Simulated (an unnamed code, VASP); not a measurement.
One calculation of BeS, two programs

Contents of POSCAR:

```
BeS
1.0
    0.0898538628      2.4267878440      2.4267878440
    2.4267878440      0.0898538628      2.4267878440
    2.4267878440      2.4267878440      0.0898538628
Be S
1 1
Direct
    0.0021169931      0.0021169931      0.0021169931
    0.2478830069      0.2478830069      0.2478830069
```

INCAR.step1

```
SYSTEM = BeS
PREC = Accurate ; ENCUT = 520
ISMEAR = 0 ; SIGMA = 0.01
LREAL = .False. ; LASPH = .True.
NELM = 60 ; NBANDS = 11
GGA = PE ; ALGO = Normal
EDIFF = 1E-4 ; LWAVE = .True.
LCHARG = .False.
```

The input INCAR.step2:

```
SYSTEM = BeS
PREC = Accurate ; ENCUT = 520
EDIFF = 1E-6 ; ISMEAR = 0
SIGMA = 0.01 ; LREAL = .False.
LASPH = .True. ; NELM = 60
ALGO = Normal ; ISIF = 2
LWAVE = .False. ; LCHARG = .False.
METAGGA = R2SCAN ; LMIXTAU = .True.
NBANDS = 11 ; ISTART = 1
```

File KPOINTS:

```
regular mesh
0
Gamma
  10 10 10
  0 0 0
```

Input for the unnamed code:

```yaml
crystal:
  lattice:
    - [0.0898538628, 2.426787844, 2.426787844]
    - [2.426787844, 0.0898538628, 2.426787844]
    - [2.426787844, 2.426787844, 0.0898538628]
  atoms:
    - { symbol: Be, position: [0.0021169931, 0.0021169931, 0.0021169931] }
    - { symbol: S, position: [0.2478830069, 0.2478830069, 0.2478830069] }
kpoints:
  mp_grid: { grid: [10, 10, 10] }
  band_path:
    path:
      - [0.0, 0.0, 0.0]
      - [-0.5, -0.5, 0.0]
      - [-0.375, -0.375, 0.25]
      - [-0.375, 0.0, 0.375]
      - [0.0, 0.0, 0.5]
      - [-0.5, -0.25, 0.25]
      - [-0.0375, 0.0, 0.0375]
      - [0.0, 0.5, 0.5]
    npoints: 1
hamiltonian:
  xc: r2scan
scf:
  occupations: { method: fixed }
  n_extra_bands: 4
output:
  forces: true
  stress: true
  eigenvalues: true
```

Change from the starting cell: epitaxial_111 strain -4.0%.

Alike in both runs: task single point; functional r2SCAN; k mesh 10 × 10 × 10; no spin polarisation.

|  | VASP | unnamed code |
| --- | --- | --- |
| version | VASP 6.6.1 | unnamed code |
| potentials or method | VASP PAW PBE potentials, release 64 (Be, S) | plane waves, PAW |
| plane-wave cutoff (eV) | 520 | 500 |
| occupations | gaussian, width 0.01 eV | fixed |
| valence electrons in the cell | 8 | 8 |

|  | VASP | unnamed code | unnamed code less VASP |
| --- | --- | --- | --- |
| gap on the k mesh at the Fermi level (eV) | 3.20 | 3.19 | -0.009 |
| pressure (GPa) | 7.7 | 7.5 | -0.29 |
| traceless stress, the component that is largest in VASP (GPa) | -3.70 | -3.73 | -0.031 |

VASP's potentials were made for PBE, not for r2SCAN.

Time and hardware:

- unnamed code: 3 s of wall time on 2 threads of an AMD EPYC 7R13 (Zen 3), started by `dft run input.yaml --threads 2 --pin off --max-ram 29491MiB --backend cpu --events-out ev --progress --plain --runs-dir out`.

Each run was timed once on a host shared with other jobs, which can slow it. A time includes anything else that the run computed. The unnamed code was a development build. These times show the scale of the cost.
